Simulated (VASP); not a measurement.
# Li2S (Fm-3m) in VASP: a series of runs

Runs on Li2S. Level: PBEsol. Tasks: single point.

All numbers are computed with VASP 6.6.1; they aren't measurements. Logs are shortened: lines on timing, memory, paths and dates and some standing lists are left out, and cuts for length are marked.

**1. The cell of the first run**

The structure is cubic, space group Fm-3m (No. 225). The conventional cell has a = 5.612 Å, b = 5.612 Å, c = 5.612 Å, α = 90.00°, β = 90.00°, γ = 90.00°. S (site symmetry m-3m) has 8 Li at 2.43 Å within 3.2 Å. Li (site symmetry -43m) has 4 S at 2.43 Å and 6 Li at 2.81 Å within 3.2 Å.

**2. Single point, PBEsol (volume scaled by 0.96)**

INCAR

```
SYSTEM = Li2S
  ALGO = Normal
  EDIFF = 1E-6
  ENCUT = 750
  GGA = PS
  GGA_COMPAT = .False.
  ISIF = 2
  ISMEAR = -1
  LASPH = .True.
  LCHARG = .False.
  LREAL = .False.
  LWAVE = .False.
  NBANDS = 13
  NELM = 120
  PREC = Accurate
  SIGMA = 0.05
```

KPOINTS

```
k-points
0
Gamma
  8 8 8
  0 0 0
```

POSCAR

```
Li2S
1.0
    0.0000000000      2.8060560982      2.8060560982
    2.8060560982      0.0000000000      2.8060560982
    2.8060560982      2.8060560982      0.0000000000
S Li
1 2
Direct
    0.0000000000      0.0000000000      0.0000000000
    0.7500000000      0.7500000000      0.7500000000
    0.2500000000      0.2500000000      0.2500000000
```

Potentials or basis: VASP PAW PBE potentials, release 64 (S, Li_sv).

On the command line:

```console
cat potpaw_PBE.64/S/POTCAR potpaw_PBE.64/Li_sv/POTCAR > POTCAR
mpirun -np 1 vasp_std > vasp.out
```

OUTCAR:

```text
SYSTEM = Li2S
   EDIFF = 1E-6
   ENCUT = 750
   GGA = PS
   ISIF = 2
   ISMEAR = -1
   LASPH = .True.
   LREAL = .False.
   NELM = 120
   PREC = Accurate

 ion  position               nearest neighbor table
   1  0.000  0.000  0.000-   2 2.43   3 2.43   2 2.43   2 2.43   2 2.43   3 2.43   3 2.43   3 2.43

   2  0.750  0.750  0.750-   1 2.43   1 2.43   1 2.43   1 2.43
   3  0.250  0.250  0.250-   1 2.43   1 2.43   1 2.43   1 2.43

  LATTYP: Found a face centered cubic cell.
 ALAT       =     5.6121121964

  Lattice vectors:

 A1 = (   0.0000000000,   2.8060560982,   2.8060560982)
 A2 = (   2.8060560982,   0.0000000000,   2.8060560982)
 A3 = (   2.8060560982,   2.8060560982,   0.0000000000)

Analysis of symmetry for initial positions (statically):
[... 5 lines left out ...]
 face centered cubic supercell.

 Subroutine GETGRP returns: Found 48 space group operations
 (whereof 48 operations were pure point group operations)
 out of a pool of 48 trial point group operations.

The static configuration has the point symmetry O_h .

Analysis of symmetry for dynamics (positions and initial velocities):
[... 5 lines left out ...]
 face centered cubic supercell.

 Subroutine GETGRP returns: Found 48 space group operations
 (whereof 48 operations were pure point group operations)
 out of a pool of 48 trial point group operations.

The dynamic configuration has the point symmetry O_h .

 Subroutine INISYM returns: Found 48 space group operations
 (whereof 48 operations are pure point group operations),
 and found     1 'primitive' translations

----------------------------------------------------------------------------------------

                                     Primitive cell

  volume of cell :      44.1895

  direct lattice vectors                    reciprocal lattice vectors
     0.000000000  2.806056098  2.806056098    -0.178186031  0.178186031  0.178186031
     2.806056098  0.000000000  2.806056098     0.178186031 -0.178186031  0.178186031
     2.806056098  2.806056098  0.000000000     0.178186031  0.178186031 -0.178186031

  length of vectors
     3.968362591  3.968362591  3.968362591     0.308627260  0.308627260  0.308627260

  position of ions in fractional coordinates (direct lattice)
     0.000000000  0.000000000  0.000000000
     0.750000000  0.750000000  0.750000000
     0.250000000  0.250000000  0.250000000

  ion indices of the primitive-cell ions
   primitive index   ion index
                 1           1
                 2           2
                 3           3

----------------------------------------------------------------------------------------

 KPOINTS: k-points

[... 72 lines left out ...]
   NFREE  =      0    steps in history (QN), initial steepest desc. (CG)
   ISIF   =      2    stress and relaxation
   ISYM   =      2    0-nonsym 1-usesym 2-fastsym
   POTIM  = 0.5000    time-step for ionic-motion
   TEBEG  =    0.0;   TEEND  =   0.0 temperature during run
   PSTRESS=    0.0 pullay stress
   NELECT =      12.0000    total number of electrons
   NUPDOWN=      -1.0000    fix difference up-down
   EMIN   =  10.00;   EMAX   =-10.00  energy-range for DOS
   EFERMI =   0.00;   METHOD = LEGACY
   ISMEAR =    -1;   SIGMA  =   0.05  broadening in eV -4-tet -1-fermi 0-gaus
   EFERMI_NEDOS =   21; number of points for ismear=-14 and -15
   IALGO  =     38    algorithm
   IMIX   =      4    mixing-type and parameters
     AMIX     =   0.40;   BMIX     =  1.00
     AMIX_MAG =   1.60;   BMIX_MAG =  1.00
  volume/ion in A,a.u.               =      14.73        99.40
  Fermi-wavevector in a.u.,A,eV,Ry     =   1.060138  2.003370 15.291475  1.123892
  Thomas-Fermi vector in A             =   2.195508
   LORBIT       =      0    0 simple, 1 ext, 2 COOP (PROOUT), +10 PAW based schemes
   GGA     = PS    functional components
   LHFCALC =     F    Hartree Fock is set to
   AEXX    =    0.0000 exact exchange contribution
   IVDW    =     0    specifies the selected vdW correction
   LEPSILON=     F    determine dielectric tensor
   LRPA    =     F    only Hartree local field effects (RPA)
 non-spin polarized calculation
  energy-cutoff  :      750.00
  volume of cell :       44.19
 maximum number of plane-waves:      2085
   NGX = 17   NGY = 17   NGZ = 17

 number of electron      11.9999996 magnetization

 Free energy of the ion-electron system (eV)
  ---------------------------------------------------
  ext. energy  EPLUGINS =         0.00000000
  ---------------------------------------------------
  free energy    TOTEN  =       -12.37314757 eV

  energy without entropy =      -12.37314757  energy(sigma->0) =      -12.37314757

 E-fermi :   2.8217     XC(G=0):  -8.8137

 val. band max:        1.6990110102   @ k =   0.0000   0.0000   0.0000
 cond. band min:       4.8848706284   @ k =   0.5000   0.5000   0.0000
 fundamental gap:      3.1858596182
 Fermi energy:         2.8217224862

 k-point     1 :       0.0000    0.0000    0.0000
  band No.  band energies     occupation
      1     -41.7130      2.00000
      2     -41.6584      2.00000
      3      -9.4464      2.00000
      4       1.6990      2.00000
      5       1.6990      2.00000
      6       1.6990      2.00000
      7       6.0321      0.00000
      8       7.8642      0.00000
      9       7.8642      0.00000
     10       7.8642      0.00000
     11      12.9519      0.00000
     12      12.9519      0.00000
     13      14.1951      0.00000
[... 354 lines left out ...]
  band No.  band energies     occupation
      1     -41.6843      2.00000
      2     -41.6843      2.00000
      3      -8.8953      2.00000
      4      -1.0675      2.00000
      5       0.3667      2.00000
      6       0.7169      2.00000
      7       7.4792      0.00000
      8       8.3878      0.00000
      9      10.1337      0.00000
     10      10.8005      0.00000
     11      12.1712      0.00000
     12      13.5257      0.00000
     13      15.3243      0.00000

 [... further k-points ...]
[... 5 lines left out ...]
  --------------------------------------------------------------------------------------
  -------------------------------------------------------------------------------------
  Total        0.2655371      0.2655371      0.2655371      0.0000000      0.0000000      0.0000000
  in kB        9.6275697      9.6275697      9.6275697      0.0000000      0.0000000      0.0000000
  external PRESSURE =       9.6275697 kB  Pullay stress =       0.0000000 kB

 VOLUME and BASIS-vectors are now :
 -----------------------------------------------------------------------------
  energy-cutoff  :      750.00
  volume of cell :       44.19
      direct lattice vectors                 reciprocal lattice vectors
     0.000000000  2.806056098  2.806056098    -0.178186031  0.178186031  0.178186031
     2.806056098  0.000000000  2.806056098     0.178186031 -0.178186031  0.178186031
     2.806056098  2.806056098  0.000000000     0.178186031  0.178186031 -0.178186031

 POSITION                                       TOTAL-FORCE (eV/Angst)
 -----------------------------------------------------------------------------------
      0.00000      0.00000      0.00000         0.000000     -0.000000     -0.000000
      4.20908      4.20908      4.20908        -0.000000      0.000000     -0.000000
      1.40303      1.40303      1.40303        -0.000000     -0.000000      0.000000
 -----------------------------------------------------------------------------------
    total drift:                                0.000000      0.000000      0.000000

  FREE ENERGIE OF THE ION-ELECTRON SYSTEM (eV)
  ---------------------------------------------------
  free  energy   TOTEN  =       -12.3731475725 eV

  energy  without entropy=      -12.3731475725  energy(sigma->0) =      -12.37314757
```

Wall time 11 s (1 thread of Intel Xeon 6975P-C (Granite Rapids), shared host); peak memory 0.2 GiB.

Results:

```
Free energy            : -12.3731 eV
Pressure               : 1.0 GPa
Band gap on the k mesh : 3.19 eV, indirect (least direct gap 4.33 eV)
```

Levels at points of the mesh, in eV from the valence-band top:
| k point | band 4 | band 5 | band 6 | band 7 | band 8 | band 9 |
| --- | --- | --- | --- | --- | --- | --- |
| (0.00, 0.00, 0.00) | 0.00 | 0.00 | 0.00 | 4.33 | 6.17 | 6.17 |
| (0.50, 0.00, 0.00) | -3.08 | -0.55 | -0.55 | 6.21 | 6.50 | 6.50 |
| (0.50, 0.50, 0.00) | -2.29 | -1.54 | -1.54 | 3.19 | 7.14 | 11.30 |

Caveat: the PAW data sets were made with another functional, which shifts forces and pressure a little. A k mesh can miss the band edges.

**3. Single point, PBEsol (volume scaled by 0.98)**

INCAR

```
  PREC = Accurate
  ENCUT = 750
  EDIFF = 1E-6
  ISMEAR = -1
  SIGMA = 0.05
  LREAL = F
  LASPH = T
  NELM = 120
  ALGO = Normal
  ISIF = 2
  LWAVE = F
  LCHARG = F
  GGA = PS
  NBANDS = 13
  GGA_COMPAT = F
```

KPOINTS

```
regular mesh
0
Gamma
  8 8 8
```

POSCAR

```
Li2S
1.0
    0.0000000000      2.8254088207      2.8254088207
    2.8254088207      0.0000000000      2.8254088207
    2.8254088207      2.8254088207      0.0000000000
S Li
1 2
Direct
    0.0000000000      0.0000000000      0.0000000000
    0.7500000000      0.7500000000      0.7500000000
    0.2500000000      0.2500000000      0.2500000000
```

Potentials or basis: VASP PAW PBE potentials, release 64 (S, Li_sv).

On the command line:

```console
cat potpaw_PBE.64/S/POTCAR potpaw_PBE.64/Li_sv/POTCAR > POTCAR
mpirun -np 1 vasp_std > vasp.out
```

Run time: 11 s. Hardware: 1 thread of Intel Xeon 6975P-C (Granite Rapids), shared host; peak memory 0.2 GiB.

It converged, with:

* Free energy: -12.3768 eV
* Pressure: 0.0 GPa
* Band gap on the k mesh: 3.20 eV, indirect (least direct gap 4.23 eV)

Levels at points of the mesh, in eV from the valence-band top:
| k point | band 4 | band 5 | band 6 | band 7 | band 8 | band 9 |
| --- | --- | --- | --- | --- | --- | --- |
| (0.00, 0.00, 0.00) | 0.00 | 0.00 | 0.00 | 4.23 | 6.16 | 6.16 |
| (0.50, 0.00, 0.00) | -3.01 | -0.53 | -0.53 | 6.11 | 6.49 | 6.49 |
| (0.50, 0.50, 0.00) | -2.25 | -1.49 | -1.49 | 3.20 | 7.09 | 11.15 |

Caveat: the PAW data sets were made with another functional, which shifts forces and pressure a little. A k mesh can miss the band edges.
